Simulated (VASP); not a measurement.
# PtS2 (P-3m1) in VASP: further runs, part 2 of 2

VASP 6.6.1.

**4. Single point, PBEsol (in-plane strain -0.01, then relaxed in part)**

Input file INCAR:

```
PREC = Accurate
ENCUT = 500
EDIFF = 1E-6
ISMEAR = 0
SIGMA = 0.01
LREAL = False
LASPH = True
NELM = 120
ALGO = Normal
ISIF = 2
LWAVE = False
LCHARG = False
GGA = PS
NBANDS = 18
GGA_COMPAT = False
```

Input file KPOINTS:

```
regular mesh
0
Gamma
  10 10 6
```

Input file POSCAR:

```
PtS2
1.0
    3.5365791204      0.0000000000      0.0000000000
   -1.7682895602      3.0627673608      0.0000000000
    0.0000000000      0.0000000000      4.8983433178
Pt S
1 2
Direct
    0.0000000000      0.0000000000      0.0000000000
    0.3333333333      0.6666666667      0.2483100937
    0.6666666667      0.3333333333      0.7516899063
```

Potentials or basis: VASP PAW PBE potentials, release 64 (Pt, S).

On the command line:

```sh
> cat potpaw_PBE.64/Pt/POTCAR potpaw_PBE.64/S/POTCAR > POTCAR
> mpirun -np 1 vasp_std > vasp.out
```

OUTCAR:

```text
PREC = Accurate
   ENCUT = 500
   EDIFF = 1E-6
   ISMEAR = 0
   LREAL = False
   LASPH = True
   NELM = 120
   ISIF = 2
   GGA = PS

 ion  position               nearest neighbor table
   1  0.000  0.000  0.000-   2 2.38   3 2.38   3 2.38   2 2.38   3 2.38   2 2.38
   2  0.333  0.667  0.248-   1 2.38   1 2.38   1 2.38
   3  0.667  0.333  0.752-   1 2.38   1 2.38   1 2.38

  LATTYP: Found a hexagonal cell.
 ALAT       =     3.5365791204
 C/A-ratio  =     1.3850512461

  Lattice vectors:

 A1 = (   3.5365791204,   0.0000000000,   0.0000000000)
 A2 = (  -1.7682895602,   3.0627673608,   0.0000000000)
 A3 = (   0.0000000000,   0.0000000000,   4.8983433178)

Analysis of symmetry for initial positions (statically):
=====================================================================
 Subroutine PRICEL returns:
 Original cell was already a primitive cell.

 Routine SETGRP: Setting up the symmetry group for a
 hexagonal supercell.

 Subroutine GETGRP returns: Found 12 space group operations
 (whereof 12 operations were pure point group operations)
 out of a pool of 24 trial point group operations.

The static configuration has the point symmetry D_3d.

Analysis of symmetry for dynamics (positions and initial velocities):
=====================================================================
 Subroutine PRICEL returns:
 Original cell was already a primitive cell.

 Routine SETGRP: Setting up the symmetry group for a
 hexagonal supercell.

 Subroutine GETGRP returns: Found 12 space group operations
 (whereof 12 operations were pure point group operations)
 out of a pool of 24 trial point group operations.

The dynamic configuration has the point symmetry D_3d.

 Subroutine INISYM returns: Found 12 space group operations
 (whereof 12 operations are pure point group operations),
 and found     1 'primitive' translations

[... 113 lines left out ...]
   IALGO  =     38    algorithm
   IMIX   =      4    mixing-type and parameters
     AMIX     =   0.40;   BMIX     =  1.00
     AMIX_MAG =   1.60;   BMIX_MAG =  1.00
  volume/ion in A,a.u.               =      17.69       119.35
  Fermi-wavevector in a.u.,A,eV,Ry     =   1.220769  2.306919 20.276452  1.490277
  Thomas-Fermi vector in A             =   2.355975
   LORBIT       =      0    0 simple, 1 ext, 2 COOP (PROOUT), +10 PAW based schemes
   GGA     = PS    functional components
   LHFCALC =     F    Hartree Fock is set to
   AEXX    =    0.0000 exact exchange contribution
   IVDW    =     0    specifies the selected vdW correction
   LEPSILON=     F    determine dielectric tensor
   LRPA    =     F    only Hartree local field effects (RPA)
 non-spin polarized calculation
 Gauss-broadening in eV      SIGMA  =   0.01
  energy-cutoff  :      500.00
  volume of cell :       53.06
 maximum number of plane-waves:      1374
 NGX is ok and might be reduce to    28

 number of electron      21.9999996 magnetization

 Free energy of the ion-electron system (eV)
  ---------------------------------------------------
  ext. energy  EPLUGINS =         0.00000000
  ---------------------------------------------------
  free energy    TOTEN  =       -16.99237537 eV

  energy without entropy =      -16.99237537  energy(sigma->0) =      -16.99237537

 E-fermi :   7.4536     XC(G=0): -11.0463

 val. band max:        7.3209949494   @ k =   0.0000   0.0000   0.0000
 cond. band min:       7.6991443120   @ k =   0.0000   0.3000   0.3333
 fundamental gap:      0.3781493625
 Fermi energy:         7.4535596025

 k-point     1 :       0.0000    0.0000    0.0000
  band No.  band energies     occupation
      1      -8.3579      2.00000
      2      -5.1738      2.00000
      3      -0.0993      2.00000
      4       0.3984      2.00000
      5       0.3984      2.00000
      6       3.2264      2.00000
[... 481 lines left out ...]
      5       1.6038      2.00000
      6       2.7277      2.00000
[... 10 lines left out ...]
     17      16.0657      0.00000
     18      17.4867      0.00000

 [... further k-points ...]

------------------------ aborting loop because EDIFF is reached ----------------------------------------

  FORCE on cell =-STRESS in cart. coord.  units (eV):
  Direction    XX          YY          ZZ          XY          YZ          ZX
  --------------------------------------------------------------------------------------
  -------------------------------------------------------------------------------------
  Total        0.6130694      0.6130694     -0.0399324      0.0000000     -0.0000000      0.0000000
  in kB       18.5128650     18.5128650     -1.2058403      0.0000000     -0.0000000      0.0000000
  external PRESSURE =      11.9399632 kB  Pullay stress =       0.0000000 kB

 VOLUME and BASIS-vectors are now :
 -----------------------------------------------------------------------------
  energy-cutoff  :      500.00
  volume of cell :       53.06
      direct lattice vectors                 reciprocal lattice vectors
     3.536579120  0.000000000  0.000000000     0.282759120  0.163251054  0.000000000
    -1.768289560  3.062767361  0.000000000     0.000000000  0.326502108  0.000000000
     0.000000000  0.000000000  4.898343318     0.000000000  0.000000000  0.204150656

 POSITION                                       TOTAL-FORCE (eV/Angst)
 -----------------------------------------------------------------------------------
      0.00000      0.00000      0.00000         0.000000      0.000000     -0.000000
     -0.00000      2.04184      1.21631        -0.000000      0.000000     -0.026226
      1.76829      1.02092      3.68204         0.000000     -0.000000      0.026226
 -----------------------------------------------------------------------------------
    total drift:                               -0.000000      0.000000     -0.000000

  FREE ENERGIE OF THE ION-ELECTRON SYSTEM (eV)
  ---------------------------------------------------
  free  energy   TOTEN  =       -16.9923753672 eV

  energy  without entropy=      -16.9923753672  energy(sigma->0) =      -16.99237537
```

OSZICAR:

```text
N       E                     dE             d eps       ncg     rms          rms(c)
DAV:   1     0.106138440000E+03    0.10614E+03   -0.10232E+04  2624   0.106E+03
DAV:   2    -0.133070100904E+02   -0.11945E+03   -0.11568E+03  3188   0.219E+02
DAV:   3    -0.182854903444E+02   -0.49785E+01   -0.49430E+01  3284   0.449E+01
DAV:   4    -0.183345299029E+02   -0.49040E-01   -0.49014E-01  3432   0.496E+00
DAV:   5    -0.183352546455E+02   -0.72474E-03   -0.72469E-03  3276   0.580E-01    0.189E+01
DAV:   6    -0.172534099042E+02    0.10818E+01   -0.60203E+00  2692   0.237E+01    0.121E+01
DAV:   7    -0.170224773708E+02    0.23093E+00   -0.11205E+00  2678   0.107E+01    0.577E+00
DAV:   8    -0.169957806651E+02    0.26697E-01   -0.65957E-02  2896   0.183E+00    0.116E+00
DAV:   9    -0.169922772939E+02    0.35034E-02   -0.82568E-03  2968   0.910E-01    0.234E-01
DAV:  10    -0.169923618540E+02   -0.84560E-04   -0.13751E-03  3132   0.238E-01    0.907E-02
DAV:  11    -0.169923758094E+02   -0.13955E-04   -0.52861E-05  3418   0.614E-02    0.443E-02
DAV:  12    -0.169923753672E+02    0.44217E-06   -0.64122E-06  3016   0.240E-02
   1 F= -.16992375E+02 E0= -.16992375E+02  d E =-.449803E-81
```

Run time: 39 s. Hardware: 1 thread of Intel Xeon 8481C, shared host; peak memory 0.21 GiB.

Results:

```
Free energy            : -16.9924 eV
Pressure               : 1.2 GPa
Largest force          : 0.026 eV/Å
Band gap on the k mesh : 0.38 eV (least direct gap 0.95 eV)
```

Forces on the atoms (eV/Å):
```
Pt   0.000  0.000  0.000
S    0.000  0.000 -0.026
S    0.000  0.000  0.026
```

Caveat: the cell differs from its parent crystal (in-plane strain -0.01, then relaxed in part); the PAW data sets were made with another functional, which shifts forces and pressure a little; spin-orbit coupling is left out, which moves the levels of the heavy elements.

**5. Single point, PBEsol (in-plane strain -0.02, then relaxed in part)**

Input file INCAR:

```
SYSTEM = PtS2
PREC = Accurate
ENCUT = 500
EDIFF = 1E-6
ISMEAR = 0
SIGMA = 0.01
LREAL = .FALSE.
LASPH = .TRUE.
NELM = 120
ALGO = Normal
ISIF = 2
LWAVE = .FALSE.
LCHARG = .FALSE.
GGA = PS
NBANDS = 18
GGA_COMPAT = .FALSE.
```

Input file KPOINTS:

```
Automatic mesh
0
G
  10 10 6
  0 0 0
```

Input file POSCAR:

```
PtS2
1.0
    3.5008560990      0.0000000000      0.0000000000
   -1.7504280495      3.0318303167      0.0000000000
    0.0000000000      0.0000000000      5.0850759434
Pt S
1 2
Direct
    0.0000000000      0.0000000000      0.0000000000
    0.3333333333      0.6666666667      0.2432854572
    0.6666666667      0.3333333333      0.7567145428
```

On the command line:

```sh
> cat potpaw_PBE.64/Pt/POTCAR potpaw_PBE.64/S/POTCAR > POTCAR
> mpirun -np 1 vasp_std > vasp.out
```

Run time: 35 s. Hardware: 1 thread of Intel Xeon 8481C, shared host; peak memory 0.22 GiB.

The run converged. Its results:

- Free energy: -16.9734 eV
- Pressure: 2.5 GPa
- Largest force: 0.027 eV/Å
- Band gap on the k mesh: 0.65 eV (least direct gap 1.06 eV)

Forces in eV/Å, atoms in the order of the input:
```
Pt   0.000  0.000  0.000
S    0.000  0.000 -0.027
S    0.000  0.000  0.027
```

Stress tensor (GPa, compression positive):
```
 3.78  0.00  0.00
 0.00  3.78  0.00
 0.00  0.00 -0.12
```

Levels at points of the mesh, in eV from the valence-band top:
```tsv
k point	band 8	band 9	band 10	band 11	band 12	band 13	band 14	band 15
(0.00, 0.00, 0.00)	-2.15	-1.01	-1.01	0.00	2.13	2.13	4.59	5.52
(0.50, 0.00, 0.00)	-3.16	-3.09	-3.00	-2.47	1.53	2.66	5.50	6.30
(0.00, 0.00, 0.50)	-2.82	-1.27	-1.27	-1.11	2.72	2.72	5.44	7.21
(0.50, 0.00, 0.50)	-3.10	-2.73	-2.72	-1.49	1.72	2.37	5.03	5.20
```

Caveat: the cell differs from its parent crystal (in-plane strain -0.02, then relaxed in part); the PAW data sets were made with another functional, which shifts forces and pressure a little; spin-orbit coupling is left out, which moves the levels of the heavy elements.

**6. Single point, PBEsol (in-plane strain +0.005)**

Input file INCAR:

```
PREC = Accurate
ENCUT = 500
EDIFF = 1E-6
ISMEAR = 0
SIGMA = 0.01
LREAL = False
LASPH = True
NELM = 120
ALGO = Normal
ISIF = 2
LWAVE = False
LCHARG = False
GGA = PS
NBANDS = 18
GGA_COMPAT = False
```

Input file KPOINTS:

```
regular mesh
0
Gamma
  10 10 6
```

Input file POSCAR:

```
PtS2
1.0
    3.5901636526      0.0000000000      0.0000000000
   -1.7950818263      3.1091729269      0.0000000000
    0.0000000000      0.0000000000      4.7401434785
Pt S
1 2
Direct
    0.0000000000      0.0000000000      0.0000000000
    0.3333333333      0.6666666667      0.2516418564
    0.6666666667      0.3333333333      0.7483581436
```

Potentials or basis: VASP PAW PBE potentials, release 64 (Pt, S).

On the command line:

```sh
> cat potpaw_PBE.64/Pt/POTCAR potpaw_PBE.64/S/POTCAR > POTCAR
> mpirun -np 1 vasp_std > vasp.out
```

Wall time 60 s (1 thread of Intel Xeon 8481C, shared host); peak memory 0.21 GiB.

It converged, with:

```yaml
Free_energy: -16.9941 eV
Pressure: -1.6 GPa
Largest_force: 0.098 eV/Å
Band_gap_on_the_k_mesh: 0.16 eV (least direct gap 0.88 eV)
```

Forces on the atoms (eV/Å):
```
Pt   0.000  0.000  0.000
S    0.000  0.000 -0.098
S    0.000  0.000  0.098
```

Stress tensor (GPa, compression positive):
```
-2.07  0.00  0.00
 0.00 -2.07  0.00
 0.00  0.00 -0.75
```

Levels at points of the mesh, in eV from the valence-band top:
| k point | band 8 | band 9 | band 10 | band 11 | band 12 | band 13 | band 14 | band 15 |
| --- | --- | --- | --- | --- | --- | --- | --- | --- |
| (0.00, 0.00, 0.00) | -2.37 | -1.53 | -1.53 | 0.00 | 1.38 | 1.38 | 3.69 | 4.91 |
| (0.50, 0.00, 0.00) | -3.89 | -3.55 | -3.47 | -2.87 | 0.87 | 2.32 | 5.15 | 6.20 |
| (0.00, 0.00, 0.50) | -3.16 | -1.97 | -1.97 | -1.45 | 2.31 | 2.31 | 5.18 | 6.70 |
| (0.50, 0.00, 0.50) | -3.57 | -3.21 | -3.18 | -1.52 | 0.99 | 1.67 | 4.85 | 5.00 |

Caveat: the cell differs from its parent crystal (in-plane strain +0.005); the PAW data sets were made with another functional, which shifts forces and pressure a little; spin-orbit coupling is left out, which moves the levels of the heavy elements. A k mesh can miss the band edges.

**7. Overview**

```csv
cell,smearing,gap on the mesh (eV),pressure (GPa),largest force (eV/Å)
"a = 3.572, b = 3.572, c = 4.754 Å, angles 90.0, 90.0, 120.0°, 3 atoms, atomic positions A",fermi-dirac 0.05 eV,0.19,-0.2,0.03
"a = 3.644, b = 3.644, c = 4.589 Å, angles 90.0, 90.0, 120.0°, 3 atoms, atomic positions B",gaussian 0.01 eV,0.03,-3.4,0.02
"a = 3.537, b = 3.537, c = 4.898 Å, angles 90.0, 90.0, 120.0°, 3 atoms, atomic positions C",gaussian 0.01 eV,0.38,1.2,0.03
"a = 3.501, b = 3.501, c = 5.085 Å, angles 90.0, 90.0, 120.0°, 3 atoms, atomic positions D",gaussian 0.01 eV,0.65,2.5,0.03
"a = 3.590, b = 3.590, c = 4.740 Å, angles 90.0, 90.0, 120.0°, 3 atoms, atomic positions A",gaussian 0.01 eV,0.16,-1.6,0.10
```

Alike in all rows: task single point; level PBEsol; potentials or basis VASP PAW PBE potentials, release 64 (Pt, S); no spin polarisation; k mesh 10 × 10 × 6; cutoff (eV) 500.

Caveats: the PAW data sets were made with another functional, which shifts forces and pressure a little; spin-orbit coupling is left out, which moves the levels of the heavy elements; the cell stands under tension (at least some runs).

Total energies depend on the potentials used, so only differences within one code and one set of settings carry meaning.
